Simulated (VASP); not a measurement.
Input of a VASP 6.6.1 run:

The input INCAR:

```
SYSTEM = ZrB2
ALGO = Normal
EDIFF = 1E-6
ENCUT = 500
GGA = PE
GGA_COMPAT = .FALSE.
ISIF = 2
ISMEAR = 0
LASPH = .TRUE.
LCHARG = .FALSE.
LREAL = .FALSE.
LWAVE = .FALSE.
NBANDS = 16
NELM = 120
PREC = Accurate
SIGMA = 0.1
```

File KPOINTS:

```
k-points
0
G
  15 15 12
  0 0 0
```

The input POSCAR:

```
ZrB2
1.0
    3.1709587121      0.0000000000      0.0000000000
   -1.5854793560      2.7461307990      0.0000000000
    0.0000000000      0.0000000000      3.5428376679
Zr B
1 2
Direct
    0.0000000000      0.0000000000      0.0000000000
    0.3333333333      0.6666666667      0.5000000000
    0.6666666667      0.3333333333      0.5000000000
```

Potentials or basis: VASP PAW PBE potentials, release 64 (Zr_sv, B).

Run with:

```sh
$ cat potpaw_PBE.64/Zr_sv/POTCAR potpaw_PBE.64/B/POTCAR > POTCAR
$ mpirun -np 1 vasp_std > vasp.out
```

Task: What does it give for the pressure?

Result: 0.1 GPa.

Task: Estimate the band gap on the k mesh.

Result: Zero (bands 9 and 10 overlap by 1.01 eV).

The PBE single point behind this (3 atoms in its input) took 71 s on one MPI rank of Intel Xeon 8481C. The host was shared with other jobs, which can slow a run.
